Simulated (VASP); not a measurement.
# Si3N4 (P31c) in VASP: single point with PBE

Aim: the single point of Si3N4 with PBE.

Everything below comes from runs of VASP 6.6.1. Logs are shortened: lines on timing, memory, paths and dates and some standing lists are left out, and cuts for length are marked.

**1. The cell of the first run**

The structure is trigonal, space group P31c (No. 159). Conventional cell: a = 7.752 Å, b = 7.752 Å, c = 5.620 Å, α = 90.00°, β = 90.00°, γ = 120.00°. Si (site symmetry 1) has 4 N at 1.73 to 1.75 Å within 2.3 Å. Si (site symmetry 1) has 4 N at 1.72 to 1.74 Å within 2.3 Å. Within 2.3 Å of N (site symmetry 3) lie 3 Si at 1.73 Å. N (site symmetry 3) has 3 Si at 1.73 Å within 2.3 Å. Within 2.3 Å of N (site symmetry 1) lie 3 Si at 1.74 to 1.75 Å. N (site symmetry 1) has 3 Si at 1.72 to 1.74 Å within 2.3 Å.

**2. Single point, PBE**

INCAR reads:

```
SYSTEM = Si3N4
PREC = Accurate
ENCUT = 520
EDIFF = 1E-7
ISMEAR = -1
SIGMA = 0.02
LREAL = Auto
LASPH = .True.
NELM = 100
ALGO = Normal
ISIF = 2
LWAVE = .False.
LCHARG = .False.
GGA = PE
NBANDS = 84
```

KPOINTS reads:

```
regular mesh
0
Gamma
  4 4 5
  0 0 0
```

POSCAR reads:

```
Si3N4
1.0
    7.7523000000      0.0000000000      0.0000000000
   -3.8761500000      6.7136887378      0.0000000000
    0.0000000000      0.0000000000      5.6198000000
Si N
12 16
Direct
    0.0823267221      0.5118433325      0.6862639595
    0.4881566675      0.5704833896      0.6862639595
    0.4295166104      0.9176732779      0.6862639595
    0.5118433325      0.0823267221      0.1862639595
    0.5704833896      0.4881566675      0.1862639595
    0.9176732779      0.4295166104      0.1862639595
    0.2535995322      0.1677251244      0.4799090038
    0.8322748756      0.0858744078      0.4799090038
    0.9141255922      0.7464004678      0.4799090038
    0.1677251244      0.2535995322      0.9799090038
    0.0858744078      0.8322748756      0.9799090038
    0.7464004678      0.9141255922      0.9799090038
    0.0000000000      0.0000000000      0.4809596499
    0.0000000000      0.0000000000     -0.0190403501
    0.3333333333      0.6666666667      0.6273268016
    0.6666666667      0.3333333333      0.1273268016
    0.6559045849      0.6102144812      0.4591853624
    0.3897855188      0.0456901037      0.4591853624
    0.9543098963      0.3440954151      0.4591853624
    0.6102144812      0.6559045849      0.9591853624
    0.0456901037      0.3897855188      0.9591853624
    0.3440954151      0.9543098963      0.9591853624
    0.3163757005      0.3185792728      0.7269795238
    0.6814207272      0.9977964278      0.7269795238
    0.0022035722      0.6836242995      0.7269795238
    0.3185792728      0.3163757005      0.2269795238
    0.9977964278      0.6814207272      0.2269795238
    0.6836242995      0.0022035722      0.2269795238
```

Potentials or basis: VASP PAW PBE potentials, release 64 (Si, N).

Launch:

```bash
$ cat potpaw_PBE.64/Si/POTCAR potpaw_PBE.64/N/POTCAR > POTCAR
$ mpirun -np 1 vasp_std > vasp.out
```

OUTCAR:

```text
SYSTEM = Si3N4
   PREC = Accurate
   ENCUT = 520
   EDIFF = 1E-7
   ISMEAR = -1
   LREAL = Auto
   LASPH = .True.
   NELM = 100
   ISIF = 2
   GGA = PE

 ion  position               nearest neighbor table
   1  0.082  0.512  0.686-  15 1.73  19 1.74  25 1.74  21 1.75  10 2.91   2 2.95   3 2.95   9 2.95
                            11 2.97   6 3.02   6 3.02   8 3.10
   2  0.488  0.570  0.686-  15 1.73  17 1.74  23 1.74  20 1.75  12 2.91   1 2.95   3 2.95   7 2.95
                            10 2.97   5 3.02   5 3.02   9 3.10
   3  0.430  0.918  0.686-  15 1.73  18 1.74  24 1.74  22 1.75  11 2.91   2 2.95   1 2.95   8 2.95
                            12 2.97   4 3.02   4 3.02   7 3.10
   4  0.512  0.082  0.186-  16 1.73  22 1.74  28 1.74  18 1.75   7 2.91   6 2.95   5 2.95  12 2.95
                             8 2.97   3 3.02   3 3.02  11 3.10
   5  0.570  0.488  0.186-  16 1.73  20 1.74  26 1.74  17 1.75   9 2.91   6 2.95   4 2.95  10 2.95
                             7 2.97   2 3.02   2 3.02  12 3.10
   6  0.918  0.430  0.186-  16 1.73  21 1.74  27 1.74  19 1.75   8 2.91   5 2.95   4 2.95  11 2.95
                             9 2.97   1 3.02   1 3.02  10 3.10
   7  0.254  0.168  0.480-  23 1.72  13 1.73  26 1.74  18 1.74   4 2.91   2 2.95   5 2.97   8 3.00
                             9 3.00  10 3.04  10 3.04   3 3.10
   8  0.832  0.086  0.480-  24 1.72  13 1.73  28 1.74  19 1.74   6 2.91   3 2.95   4 2.97   7 3.00
                             9 3.00  12 3.04  12 3.04   1 3.10
   9  0.914  0.746  0.480-  25 1.72  13 1.73  27 1.74  17 1.74   5 2.91   1 2.95   6 2.97   8 3.00
[... 9 lines left out ...]
  15  0.333  0.667  0.627-   3 1.73   1 1.73   2 1.73
  16  0.667  0.333  0.127-   6 1.73   4 1.73   5 1.73
  17  0.656  0.610  0.459-   2 1.74   9 1.74   5 1.75
  18  0.390  0.046  0.459-   3 1.74   7 1.74   4 1.75
[... 8 lines left out ...]
  27  0.998  0.681  0.227-  11 1.72   9 1.74   6 1.74
  28  0.684  0.002  0.227-  12 1.72   8 1.74   4 1.74

  LATTYP: Found a hexagonal cell.
 ALAT       =     7.7523000000
 C/A-ratio  =     0.7249203462

  Lattice vectors:

 A1 = (   7.7523000000,   0.0000000000,   0.0000000000)
 A2 = (  -3.8761500000,   6.7136887378,   0.0000000000)
 A3 = (   0.0000000000,   0.0000000000,   5.6198000000)

Analysis of symmetry for initial positions (statically):
=====================================================================
 Subroutine PRICEL returns:
 Original cell was already a primitive cell.

 Routine SETGRP: Setting up the symmetry group for a
 hexagonal supercell.

 Subroutine GETGRP returns: Found  6 space group operations
 (whereof  3 operations were pure point group operations)
 out of a pool of 24 trial point group operations.

The static configuration has the point symmetry C_3 .
 The point group associated with its full space group is C_3v.

Analysis of symmetry for dynamics (positions and initial velocities):
=====================================================================
 Subroutine PRICEL returns:
 Original cell was already a primitive cell.

 Routine SETGRP: Setting up the symmetry group for a
 hexagonal supercell.

 Subroutine GETGRP returns: Found  6 space group operations
 (whereof  3 operations were pure point group operations)
 out of a pool of 24 trial point group operations.

The dynamic configuration has the point symmetry C_3 .
 The point group associated with its full space group is C_3v.

 Subroutine INISYM returns: Found  6 space group operations
 (whereof  3 operations are pure point group operations),
 and found     1 'primitive' translations

----------------------------------------------------------------------------------------

                                     Primitive cell

  volume of cell :     292.4911

  direct lattice vectors                    reciprocal lattice vectors
     7.752300000  0.000000000  0.000000000     0.128993976  0.074474707  0.000000000
    -3.876150000  6.713688738  0.000000000     0.000000000  0.148949414  0.000000000
     0.000000000  0.000000000  5.619800000     0.000000000  0.000000000  0.177942276

  length of vectors
     7.752300000  7.752300000  5.619800000     0.148949414  0.148949414  0.177942276

  position of ions in fractional coordinates (direct lattice)
     0.082326722  0.511843332  0.686263960
     0.488156668  0.570483390  0.686263960
     0.429516610  0.917673278  0.686263960
     0.511843332  0.082326722  0.186263960
     0.570483390  0.488156668  0.186263960
     0.917673278  0.429516610  0.186263960
[... 20 lines left out ...]
     0.997796428  0.681420727  0.226979524
     0.683624300  0.002203572  0.226979524

  ion indices of the primitive-cell ions
   primitive index   ion index
                 1           1
                 2           2
                 3           3
                 4           4
                 5           5
                 6           6
[... 20 lines left out ...]
                27          27
                28          28

----------------------------------------------------------------------------------------

 KPOINTS: regular mesh

Automatic generation of k-mesh.
 Grid dimensions read from file:
 generate k-points for:    4    4    5

 Generating k-lattice:

  Cartesian coordinates                     Fractional coordinates (reciprocal lattice)
     0.032248494  0.018618677  0.000000000     0.250000000  0.000000000  0.000000000
     0.000000000  0.037237353  0.000000000     0.000000000  0.250000000  0.000000000
     0.000000000  0.000000000  0.035588455     0.000000000  0.000000000  0.200000000

  Length of vectors
     0.037237353  0.037237353  0.035588455

  Shift w.r.t. Gamma in fractional coordinates (k-lattice)
     0.000000000  0.000000000  0.000000000

 Subroutine IBZKPT returns following result:
 ===========================================

 Found     14 irreducible k-points:

 Following reciprocal coordinates:
            Coordinates               Weight
  0.000000  0.000000  0.000000      1.000000
  0.250000  0.000000  0.000000      6.000000
  0.500000  0.000000  0.000000      3.000000
  0.250000  0.250000  0.000000      6.000000
  0.000000  0.000000  0.200000      2.000000
  0.250000  0.000000  0.200000     12.000000
  0.500000  0.000000  0.200000      6.000000
  0.250000  0.250000  0.200000      6.000000
 -0.250000  0.500000  0.200000      6.000000
  0.000000  0.000000  0.400000      2.000000
  0.250000  0.000000  0.400000     12.000000
  0.500000  0.000000  0.400000      6.000000
  0.250000  0.250000  0.400000      6.000000
 -0.250000  0.500000  0.400000      6.000000
   k-points           NKPTS =     14   k-points in BZ     NKDIM =     14   number of bands    NBANDS=     84
   number of dos      NEDOS =    301   number of ions     NIONS =     28
   total plane-waves  NPLWV = 151200
   dimension x,y,z NGX =    60 NGY =   60 NGZ =   42
   dimension x,y,z NGXF=   120 NGYF=  120 NGZF=   84
   ions per type =              12  16
   NGX,Y,Z   is equivalent  to a cutoff of  12.87, 12.87, 12.42 a.u.
   NGXF,Y,Z  is equivalent  to a cutoff of  25.73, 25.73, 24.85 a.u.
 SYSTEM =  Si3N4
   PREC   = accura    normal or accurate (medium, high low for compatibility)
   ISTART =      0    job   : 0-new  1-cont  2-samecut
   ICHARG =      2    charge: 1-file 2-atom 10-const
   ISPIN  =      1    spin polarized calculation?
   LNONCOLLINEAR =      F non collinear calculations
   LSORBIT =      F    spin-orbit coupling
   LASPH  =      T    aspherical Exc in radial PAW
   ENCUT  =  520.0 eV  38.22 Ry    6.18 a.u.  14.41 14.41 10.45*2*pi/ulx,y,z
   NELM   =    100;   NELMIN=  2; NELMDL= -5     # of ELM steps
   EDIFF  = 0.1E-06   stopping-criterion for ELM
   LREAL  =      T    real-space projection
   EDIFFG = 0.1E-05   stopping-criterion for IOM
   NSW    =      0    number of steps for IOM
   IBRION =     -1    ionic relax: 0-MD 1-quasi-New 2-CG
   NFREE  =      0    steps in history (QN), initial steepest desc. (CG)
   ISIF   =      2    stress and relaxation
   ISYM   =      2    0-nonsym 1-usesym 2-fastsym
   POTIM  = 0.5000    time-step for ionic-motion
   TEBEG  =    0.0;   TEEND  =   0.0 temperature during run
   PSTRESS=    0.0 pullay stress
   NELECT =     128.0000    total number of electrons
   NUPDOWN=      -1.0000    fix difference up-down
   EMIN   =  10.00;   EMAX   =-10.00  energy-range for DOS
   EFERMI =   0.00;   METHOD = LEGACY
   ISMEAR =    -1;   SIGMA  =   0.02  broadening in eV -4-tet -1-fermi 0-gaus
   EFERMI_NEDOS =   21; number of points for ismear=-14 and -15
   IALGO  =     38    algorithm
   IMIX   =      4    mixing-type and parameters
     AMIX     =   0.40;   BMIX     =  1.00
     AMIX_MAG =   1.60;   BMIX_MAG =  1.00
  volume/ion in A,a.u.               =      10.45        70.49
  Fermi-wavevector in a.u.,A,eV,Ry     =   1.242913  2.348764 21.018714  1.544832
  Thomas-Fermi vector in A             =   2.377246
   LORBIT       =      0    0 simple, 1 ext, 2 COOP (PROOUT), +10 PAW based schemes
   GGA     = PE    functional components
   LHFCALC =     F    Hartree Fock is set to
   AEXX    =    0.0000 exact exchange contribution
   IVDW    =     0    specifies the selected vdW correction
   LEPSILON=     F    determine dielectric tensor
   LRPA    =     F    only Hartree local field effects (RPA)
 non-spin polarized calculation
  energy-cutoff  :      520.00
  volume of cell :      292.49
 maximum number of plane-waves:      7894
 NGX is ok and might be reduce to    60
   NGX = 29   NGY = 29   NGZ = 21

 number of electron     127.9999994 magnetization

 Free energy of the ion-electron system (eV)
  ---------------------------------------------------
  ext. energy  EPLUGINS =         0.00000000
  ---------------------------------------------------
  free energy    TOTEN  =      -228.98771718 eV

  energy without entropy =     -228.98771718  energy(sigma->0) =     -228.98771718

 E-fermi :   6.9751     XC(G=0): -10.7828

 val. band max:        6.4953163913   @ k =   0.5000   0.0000   0.0000
 cond. band min:      11.1887262587   @ k =   0.0000   0.0000   0.0000
 fundamental gap:      4.6934098673
 Fermi energy:         6.9751238358

 k-point     1 :       0.0000    0.0000    0.0000
  band No.  band energies     occupation
      1     -11.5953      2.00000
      2     -10.0215      2.00000
      3     -10.0215      2.00000
      4      -9.5573      2.00000
      5      -9.5573      2.00000
      6      -9.4869      2.00000
[... 1095 lines left out ...]
     75      13.3697      0.00000
     76      13.6910      0.00000
 [bands above 76 left out]

------------------------ aborting loop because EDIFF is reached ----------------------------------------

  FORCE on cell =-STRESS in cart. coord.  units (eV):
  Direction    XX          YY          ZZ          XY          YZ          ZX
  --------------------------------------------------------------------------------------
  -------------------------------------------------------------------------------------
  Total        8.9912643      8.9912643      9.1284338      0.0000000     -0.0000000      0.0000000
  in kB       49.2514150     49.2514150     50.0027882      0.0000000     -0.0000000      0.0000000
  external PRESSURE =      49.5018727 kB  Pullay stress =       0.0000000 kB

 VOLUME and BASIS-vectors are now :
 -----------------------------------------------------------------------------
  energy-cutoff  :      520.00
  volume of cell :      292.49
      direct lattice vectors                 reciprocal lattice vectors
     7.752300000  0.000000000  0.000000000     0.128993976  0.074474707  0.000000000
    -3.876150000  6.713688738  0.000000000     0.000000000  0.148949414  0.000000000
     0.000000000  0.000000000  5.619800000     0.000000000  0.000000000  0.177942276

 POSITION                                       TOTAL-FORCE (eV/Angst)
 -----------------------------------------------------------------------------------
     -1.34576      3.43636      3.85667        -0.011747     -0.005556     -0.004737
      1.57306      3.83005      3.85667         0.010684     -0.007395     -0.004737
     -0.22730      6.16097      3.85667         0.001062      0.012951     -0.004737
      3.64885      0.55272      1.04677         0.001062     -0.012951     -0.004737
      2.53039      3.27733      1.04677        -0.011747      0.005556     -0.004737
      5.44921      2.88364      1.04677         0.010684      0.007395     -0.004737
[... 20 lines left out ...]
      5.09393      4.57485      1.27558        -0.008503     -0.002722     -0.004219
      5.29112      0.01479      1.27558         0.001894      0.008725     -0.004219
 -----------------------------------------------------------------------------------
    total drift:                                0.000001      0.000001     -0.005259

  FREE ENERGIE OF THE ION-ELECTRON SYSTEM (eV)
  ---------------------------------------------------
  free  energy   TOTEN  =      -228.9877171804 eV

  energy  without entropy=     -228.9877171804  energy(sigma->0) =     -228.98771718
```

Wall time 16 min (1 thread of Intel Xeon Platinum 8259CL at 2.50GHz (Skylake/Cascade Lake), shared host); peak memory 0.48 GiB.

What came out:

| Item | Value |
| --- | --- |
| Free energy | -228.9877 eV |
| Pressure | 5.0 GPa |
| Largest force | 0.015 eV/Å |
| Band gap on the k mesh | 4.69 eV, indirect (least direct gap 4.75 eV) |

Forces on the atoms (eV/Å):
```
Si  -0.012 -0.006 -0.005
Si   0.011 -0.007 -0.005
Si   0.001  0.013 -0.005
Si   0.001 -0.013 -0.005
Si  -0.012  0.006 -0.005
Si   0.011  0.007 -0.005
Si  -0.004 -0.005 -0.002
Si   0.006 -0.001 -0.002
Si  -0.002  0.006 -0.002
Si  -0.002 -0.006 -0.002
Si  -0.004  0.005 -0.002
Si   0.006  0.001 -0.002
N    0.000  0.000  0.001
N    0.000  0.000  0.001
N    0.000  0.000  0.015
N    0.000  0.000  0.015
N   -0.001  0.000  0.005
N    0.000 -0.001  0.005
N    0.001  0.001  0.005
N    0.001 -0.001  0.005
N   -0.001  0.000  0.005
N    0.000  0.001  0.005
N   -0.009  0.003 -0.004
N    0.002 -0.009 -0.004
N    0.007  0.006 -0.004
N    0.007 -0.006 -0.004
N   -0.009 -0.003 -0.004
N    0.002  0.009 -0.004
```
